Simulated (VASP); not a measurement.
Crystal: LiSiC.

```
CELL_PARAMETERS angstrom
1.76479 -4.56937 0.00000
1.76479 4.56937 0.00000
0.00000 0.00000 5.04769
ATOMIC_POSITIONS crystal
Li 0.69465 0.30535 0.75000
Li 0.30535 0.69465 0.25000
Si 0.00000 0.00000 0.50000
Si 0.00000 0.00000 0.00000
C 0.40041 0.59959 0.75000
C 0.59959 0.40041 0.25000
```

The cell was built from a structure type or drawn by symmetry, and may not be a known phase.

```yaml
Program: VASP 6.6.1
Task: relaxation of cell and atoms
Functional: PBE
Potentials_or_basis: VASP PAW PBE potentials, release 64 (Li_sv, Si, C)
Cutoff: 600 eV
k_mesh: 6 × 6 × 4
Occupations: gaussian, width 0.1 eV
Spin: no spin polarisation
```

At the start: pressure -17.6 GPa; volume 13.57 Å³/atom.

Task: Where does the relaxation end?

Result: Over 11 steps the energy falls by 483.6 meV/atom and the volume is 10.46 Å³/atom (-22.9 %); space group Cmcm (No. 63, to 0.1 Å) before and after.

Step by step:
```tsv
step	energy change (eV)	largest force (eV/Å)	pressure (GPa)	volume (Å³)
1	0.0000	0.8857	-17.56	81.41
2	-2.3865	0.7560	-6.98	64.84
3	-2.5535	0.8914	-0.53	61.40
4	-2.5571	0.9207	1.14	60.70
5	-2.6727	0.7581	1.95	60.59
6	-2.8237	0.4270	5.16	60.26
7	-2.8891	0.1743	-0.73	62.91
8	-2.8891	0.1742	-0.72	62.92
9	-2.8946	0.1328	-0.39	62.85
10	-2.8979	0.0724	0.14	62.74
11	-2.9014	0.0222	0.22	62.75
```

Final structure:
```cif
data_structure
_symmetry_space_group_name_H-M 'P 1'
_symmetry_Int_Tables_number 1
_cell_length_a 4.6403
_cell_length_b 4.6403
_cell_length_c 4.9431
_cell_angle_alpha 90.000
_cell_angle_beta 90.000
_cell_angle_gamma 143.876
_cell_volume 62.75
loop_
_atom_site_label
_atom_site_type_symbol
_atom_site_fract_x
_atom_site_fract_y
_atom_site_fract_z
_atom_site_occupancy
Li1 Li 0.72922 0.27078 0.75000 1
Li2 Li 0.27078 0.72922 0.25000 1
Si1 Si 0.00000 0.00000 0.50000 1
Si2 Si 0.00000 0.00000 0.00000 1
C1 C 0.42213 0.57787 0.75000 1
C2 C 0.57787 0.42213 0.25000 1
```

Caveat: the cutoff is under 1.25 times the usual one of these potentials, so pressure, stress and relaxed cells hold a basis-set (Pulay) error; the volume moved by over 15 % at a fixed basis, so the end points are rough.

Time and hardware: the PBE cell relaxation behind this (6 atoms in its input) took 4.1 min (wall time) on one MPI rank of Intel Xeon 6975P-C (Granite Rapids). The command was `mpirun -np 1 vasp_std > vasp.out`. The host was shared with other jobs, which can slow a run.
